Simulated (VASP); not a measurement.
# P (Immm) in VASP: single point with PBE

Aim: the single point of P with PBE.

Program: VASP 6.6.1. These are calculated values, not measurements. Logs are shortened: lines on timing, memory, paths and dates and some standing lists are left out, and cuts for length are marked.

## (1) The cell of the first run

The typed cell holds 8 atoms: a = 3.495 Å, b = 5.001 Å, c = 7.007 Å, α = 90.00°, β = 90.00°, γ = 90.00°.

The cell was generated, and may not be a known phase.

## (2) Single point, PBE

INCAR reads:

```
SYSTEM = P
PREC = Accurate
ENCUT = 520
EDIFF = 1E-6
ISMEAR = 0
SIGMA = 0.1
LREAL = .FALSE.
LASPH = .TRUE.
NELM = 60
ALGO = Normal
ISIF = 2
LWAVE = .FALSE.
LCHARG = .TRUE.
GGA = PE
LELF = .TRUE.
LVHAR = .TRUE.
NBANDS = 30
```

KPOINTS reads:

```
regular mesh
0
G
  6 4 4
  0 0 0
```

POSCAR reads:

```
P
1.0
    3.4952586117      0.0000000000      0.0000000000
    0.0000000000      5.0007896061      0.0000000000
    0.0000000000      0.0000000000      7.0065961311
P
8
Direct
    0.2499864273      0.5235310335      0.1250053136
    0.2499864273      0.9764689665      0.6250053136
    0.7499864273      0.0235310335      0.8749946864
    0.2500135727      0.9764689665      0.1250053136
    0.7500135727      0.0235310335      0.3749946864
    0.7500135727      0.4764689665      0.8749946864
    0.7499864273      0.4764689665      0.3749946864
    0.2500135727      0.5235310335      0.6250053136
```

Potentials or basis: VASP PAW PBE potentials, release 64 (P).

Command:

```bash
$ cat potpaw_PBE.64/P/POTCAR > POTCAR
$ mpirun -np 1 vasp_std > vasp.out
```

OUTCAR:

```text
SYSTEM = P
   PREC = Accurate
   ENCUT = 520
   EDIFF = 1E-6
   ISMEAR = 0
   LREAL = .FALSE.
   LASPH = .TRUE.
   NELM = 60
   ISIF = 2
   GGA = PE

 ion  position               nearest neighbor table
   1  0.250  0.524  0.125-   4 2.27   7 2.49   7 2.49   6 2.49   6 2.49   4 2.74
   2  0.250  0.976  0.625-   8 2.27   3 2.49   3 2.49   5 2.49   5 2.49   8 2.74
   3  0.750  0.024  0.875-   6 2.27   2 2.49   2 2.49   4 2.49   4 2.49   6 2.74
   4  0.250  0.976  0.125-   1 2.27   5 2.49   5 2.49   3 2.49   3 2.49   1 2.74
   5  0.750  0.024  0.375-   7 2.27   4 2.49   4 2.49   2 2.49   2 2.49   7 2.74
   6  0.750  0.476  0.875-   3 2.27   8 2.49   8 2.49   1 2.49   1 2.49   3 2.74
   7  0.750  0.476  0.375-   5 2.27   1 2.49   1 2.49   8 2.49   8 2.49   5 2.74
   8  0.250  0.524  0.625-   2 2.27   6 2.49   6 2.49   7 2.49   7 2.49   2 2.74

  LATTYP: Found a simple orthorhombic cell.
 ALAT       =     3.4952586117
 B/A-ratio  =     1.4307352221
 C/A-ratio  =     2.0046002054

  Lattice vectors:

 A1 = (   3.4952586117,   0.0000000000,   0.0000000000)
 A2 = (   0.0000000000,   5.0007896061,   0.0000000000)
 A3 = (   0.0000000000,   0.0000000000,   7.0065961311)

Analysis of symmetry for initial positions (statically):
=====================================================================
 Subroutine PRICEL returns:
 Original cell was already a primitive cell.

 Routine SETGRP: Setting up the symmetry group for a
 simple orthorhombic supercell.

 Subroutine GETGRP returns: Found  8 space group operations
 (whereof  2 operations were pure point group operations)
 out of a pool of  8 trial point group operations.

The static configuration has the point symmetry S_2 .
 The point group associated with its full space group is D_2h.

Analysis of symmetry for dynamics (positions and initial velocities):
=====================================================================
 Subroutine PRICEL returns:
 Original cell was already a primitive cell.

 Routine SETGRP: Setting up the symmetry group for a
 simple orthorhombic supercell.

 Subroutine GETGRP returns: Found  8 space group operations
 (whereof  2 operations were pure point group operations)
 out of a pool of  8 trial point group operations.

The dynamic configuration has the point symmetry S_2 .
 The point group associated with its full space group is D_2h.

 Subroutine INISYM returns: Found  8 space group operations
 (whereof  2 operations are pure point group operations),
 and found     1 'primitive' translations

----------------------------------------------------------------------------------------

                                     Primitive cell

  volume of cell :     122.4687

  direct lattice vectors                    reciprocal lattice vectors
     3.495258612  0.000000000  0.000000000     0.286101863  0.000000000  0.000000000
     0.000000000  5.000789606  0.000000000     0.000000000  0.199968421  0.000000000
     0.000000000  0.000000000  7.006596131     0.000000000  0.000000000  0.142722655

  length of vectors
     3.495258612  5.000789606  7.006596131     0.286101863  0.199968421  0.142722655

  position of ions in fractional coordinates (direct lattice)
     0.249986427  0.523531033  0.125005314
     0.249986427  0.976468967  0.625005314
     0.749986427  0.023531033  0.874994686
     0.250013573  0.976468967  0.125005314
     0.750013573  0.023531033  0.374994686
     0.750013573  0.476468967  0.874994686
     0.749986427  0.476468967  0.374994686
     0.250013573  0.523531033  0.625005314

  ion indices of the primitive-cell ions
   primitive index   ion index
                 1           1
                 2           2
                 3           3
                 4           4
                 5           5
                 6           6
                 7           7
                 8           8

----------------------------------------------------------------------------------------

 KPOINTS: regular mesh

Automatic generation of k-mesh.
 Grid dimensions read from file:
 generate k-points for:    6    4    4

 Generating k-lattice:

  Cartesian coordinates                     Fractional coordinates (reciprocal lattice)
     0.047683644  0.000000000  0.000000000     0.166666667  0.000000000  0.000000000
     0.000000000  0.049992105  0.000000000     0.000000000  0.250000000  0.000000000
     0.000000000  0.000000000  0.035680664     0.000000000  0.000000000  0.250000000

  Length of vectors
     0.047683644  0.049992105  0.035680664

  Shift w.r.t. Gamma in fractional coordinates (k-lattice)
     0.000000000  0.000000000  0.000000000

 Subroutine IBZKPT returns following result:
 ===========================================

 Found     36 irreducible k-points:

 Following reciprocal coordinates:
            Coordinates               Weight
  0.000000  0.000000  0.000000      1.000000
  0.166667  0.000000  0.000000      2.000000
  0.333333  0.000000  0.000000      2.000000
  0.500000  0.000000  0.000000      1.000000
  0.000000  0.250000  0.000000      2.000000
  0.166667  0.250000  0.000000      4.000000
[... 16 lines left out ...]
  0.333333  0.500000  0.250000      4.000000
  0.500000  0.500000  0.250000      2.000000
 [... further k-points ...]
   k-points           NKPTS =     36   k-points in BZ     NKDIM =     36   number of bands    NBANDS=     30
   number of dos      NEDOS =    301   number of ions     NIONS =      8
   total plane-waves  NPLWV =  60480
   dimension x,y,z NGX =    28 NGY =   40 NGZ =   54
   dimension x,y,z NGXF=    56 NGYF=   80 NGZF=  108
   ions per type =               8
   NGX,Y,Z   is equivalent  to a cutoff of  13.32, 13.30, 12.81 a.u.
   NGXF,Y,Z  is equivalent  to a cutoff of  26.64, 26.60, 25.63 a.u.
 SYSTEM =  P
   PREC   = accura    normal or accurate (medium, high low for compatibility)
   ISTART =      0    job   : 0-new  1-cont  2-samecut
   ICHARG =      2    charge: 1-file 2-atom 10-const
   ISPIN  =      1    spin polarized calculation?
   LNONCOLLINEAR =      F non collinear calculations
   LSORBIT =      F    spin-orbit coupling
   LASPH  =      T    aspherical Exc in radial PAW
   ENCUT  =  520.0 eV  38.22 Ry    6.18 a.u.   6.50  9.30 13.03*2*pi/ulx,y,z
   NELM   =     60;   NELMIN=  2; NELMDL= -5     # of ELM steps
   EDIFF  = 0.1E-05   stopping-criterion for ELM
   LREAL  =      F    real-space projection
   EDIFFG = 0.1E-04   stopping-criterion for IOM
   NSW    =      0    number of steps for IOM
   IBRION =     -1    ionic relax: 0-MD 1-quasi-New 2-CG
   NFREE  =      0    steps in history (QN), initial steepest desc. (CG)
   ISIF   =      2    stress and relaxation
   ISYM   =      2    0-nonsym 1-usesym 2-fastsym
   POTIM  = 0.5000    time-step for ionic-motion
   TEBEG  =    0.0;   TEEND  =   0.0 temperature during run
   PSTRESS=    0.0 pullay stress
   NELECT =      40.0000    total number of electrons
   NUPDOWN=      -1.0000    fix difference up-down
   EMIN   =  10.00;   EMAX   =-10.00  energy-range for DOS
   EFERMI =   0.00;   METHOD = LEGACY
   ISMEAR =     0;   SIGMA  =   0.10  broadening in eV -4-tet -1-fermi 0-gaus
   EFERMI_NEDOS =   21; number of points for ismear=-14 and -15
   IALGO  =     38    algorithm
   IMIX   =      4    mixing-type and parameters
     AMIX     =   0.40;   BMIX     =  1.00
     AMIX_MAG =   1.60;   BMIX_MAG =  1.00
  volume/ion in A,a.u.               =      15.31       103.31
  Fermi-wavevector in a.u.,A,eV,Ry     =   1.127422  2.130519 17.294098  1.271080
  Thomas-Fermi vector in A             =   2.264108
   LORBIT       =      0    0 simple, 1 ext, 2 COOP (PROOUT), +10 PAW based schemes
   GGA     = PE    functional components
   LHFCALC =     F    Hartree Fock is set to
   AEXX    =    0.0000 exact exchange contribution
   IVDW    =     0    specifies the selected vdW correction
   LEPSILON=     F    determine dielectric tensor
   LRPA    =     F    only Hartree local field effects (RPA)
 non-spin polarized calculation
 Gauss-broadening in eV      SIGMA  =   0.10
  energy-cutoff  :      520.00
  volume of cell :      122.47
 maximum number of plane-waves:      3325
 NGX is ok and might be reduce to    28

 number of electron      39.9999994 magnetization

 Free energy of the ion-electron system (eV)
  ---------------------------------------------------
  ext. energy  EPLUGINS =         0.00000000
  ---------------------------------------------------
  free energy    TOTEN  =       -42.30670712 eV

  energy without entropy =      -42.29953860  energy(sigma->0) =      -42.30312286

 E-fermi :   9.2651     XC(G=0): -11.0347

 val. band max:        9.1735032541   @ k =   0.0000   0.2500   0.5000
 cond. band min:       9.3293540414   @ k =   0.0000   0.5000   0.2500
 fundamental gap:      0.1558507873
 Fermi energy:         9.2650718837

 k-point     1 :       0.0000    0.0000    0.0000
  band No.  band energies     occupation
      1      -7.1214      2.00000
      2      -4.4833      2.00000
      3      -4.4827      2.00000
      4      -2.9907      2.00000
      5      -0.5378      2.00000
      6      -0.2646      2.00000
[... 22 lines left out ...]
     29      13.8261      0.00000
     30      15.2789      0.00000

 k-point     2 :       0.1667    0.0000    0.0000
  band No.  band energies     occupation
      1      -6.8187      2.00000
      2      -4.2396      2.00000
      3      -4.2390      2.00000
      4      -2.6818      2.00000
      5      -0.9331      2.00000
      6       0.0103      2.00000
[... 22 lines left out ...]
     29      13.9438      0.00000
     30      14.1242      0.00000

 k-point     3 :       0.3333    0.0000    0.0000
  band No.  band energies     occupation
      1      -5.9215      2.00000
      2      -3.6099      2.00000
      3      -3.6095      2.00000
      4      -2.6058      2.00000
      5      -1.7618      2.00000
      6       0.7692      2.00000
[... 682 lines left out ...]
     29      14.0499      0.00000
     30      14.0500      0.00000

 k-point    24 :       0.5000    0.5000    0.2500
  band No.  band energies     occupation
      1      -3.5058      2.00000
      2      -3.5058      2.00000
      3      -2.6912      2.00000
      4      -2.6912      2.00000
      5      -2.3462      2.00000
      6      -2.3462      2.00000
[... 22 lines left out ...]
     29      14.5671      0.00000
     30      14.5678      0.00000

 [... further k-points ...]

------------------------ aborting loop because EDIFF is reached ----------------------------------------

  FORCE on cell =-STRESS in cart. coord.  units (eV):
  Direction    XX          YY          ZZ          XY          YZ          ZX
  --------------------------------------------------------------------------------------
  -------------------------------------------------------------------------------------
  Total       -0.1491003     -0.3159170     -0.1356613      0.0000000      0.0000000      0.0000000
  in kB       -1.9505820     -4.1329354     -1.7747681      0.0000000      0.0000000      0.0000000
  external PRESSURE =      -2.6194285 kB  Pullay stress =       0.0000000 kB

 VOLUME and BASIS-vectors are now :
 -----------------------------------------------------------------------------
  energy-cutoff  :      520.00
  volume of cell :      122.47
      direct lattice vectors                 reciprocal lattice vectors
     3.495258612  0.000000000  0.000000000     0.286101863  0.000000000  0.000000000
     0.000000000  5.000789606  0.000000000     0.000000000  0.199968421  0.000000000
     0.000000000  0.000000000  7.006596131     0.000000000  0.000000000  0.142722655

 POSITION                                       TOTAL-FORCE (eV/Angst)
 -----------------------------------------------------------------------------------
      0.87377      2.61807      0.87586         0.000393      0.035082     -0.000121
      0.87377      4.88312      4.37916         0.000393     -0.035082     -0.000121
      2.62140      0.11767      6.13073         0.000393      0.035082      0.000121
      0.87386      4.88312      0.87586        -0.000393     -0.035082     -0.000121
      2.62149      0.11767      2.62744        -0.000393      0.035082      0.000121
      2.62149      2.38272      6.13073        -0.000393     -0.035082      0.000121
      2.62140      2.38272      2.62744         0.000393     -0.035082      0.000121
      0.87386      2.61807      4.37916        -0.000393      0.035082     -0.000121
 -----------------------------------------------------------------------------------
    total drift:                                0.000000     -0.000000      0.000000

  FREE ENERGIE OF THE ION-ELECTRON SYSTEM (eV)
  ---------------------------------------------------
  free  energy   TOTEN  =       -42.3067071247 eV

  energy  without entropy=      -42.2995386043  energy(sigma->0) =      -42.30312286
```

It took 1.7 min on 1 thread of Intel Xeon Platinum 8259CL at 2.50GHz (Skylake/Cascade Lake), shared host; peak memory 0.26 GiB.

Results:

| Quantity | Value |
| --- | --- |
| Free energy | -42.3067 eV |
| Pressure | -0.3 GPa |
| Largest force | 0.035 eV/Å |
| Band gap on the k mesh | zero (bands 20 and 21 overlap by 0.87 eV) |

Forces on the atoms (eV/Å):
```
P    0.000  0.035  0.000
P    0.000 -0.035  0.000
P    0.000  0.035  0.000
P    0.000 -0.035  0.000
P    0.000  0.035  0.000
P    0.000 -0.035  0.000
P    0.000 -0.035  0.000
P    0.000  0.035  0.000
```

The gap in the log of VASP goes by the Fermi energy; the results here count the filled bands.